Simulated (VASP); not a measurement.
A run of VASP 6.6.1 is set up as follows.

The input INCAR:

```
PREC = Accurate ; ENCUT = 600
EDIFF = 1E-6 ; ISMEAR = 0
SIGMA = 0.1 ; LREAL = False
LASPH = True ; NELM = 120
ALGO = Normal ; ISIF = 2
LWAVE = False ; LCHARG = True
GGA = PE ; LELF = True
LVHAR = True ; NBANDS = 16
GGA_COMPAT = False
```

The input KPOINTS:

```
regular mesh
0
Gamma
  18 18 18
```

The input POSCAR:

```
TiN
1.0
    0.0000000000      2.1233522654      2.1233522654
    2.1233522654      0.0000000000      2.1233522654
    2.1233522654      2.1233522654      0.0000000000
Ti N
1 1
Direct
    0.0000000000      0.0000000000      0.0000000000
    0.5000000000      0.5000000000      0.5000000000
```

Potentials or basis: VASP PAW PBE potentials, release 64 (Ti_sv, N).

Launch:

```sh
$ cat potpaw_PBE.64/Ti_sv/POTCAR potpaw_PBE.64/N/POTCAR > POTCAR
$ mpirun -np 1 vasp_std > vasp.out
```

**Question.** Predict the pressure.

**Answer.** 0.4 GPa.

**Question.** What does it give for the band gap on the k mesh?

**Answer.** Zero (an odd number of electrons rules out a gap without spin polarisation).

Caveat: an odd number of electrons without spin polarisation forces a metal; a magnetic or distorted state may lie lower.

Cost: the PBE single point behind this (2 atoms in its input) took 56 s (wall time) on one MPI rank of Intel Xeon (Emerald Rapids). The host was shared, so the time is rough.
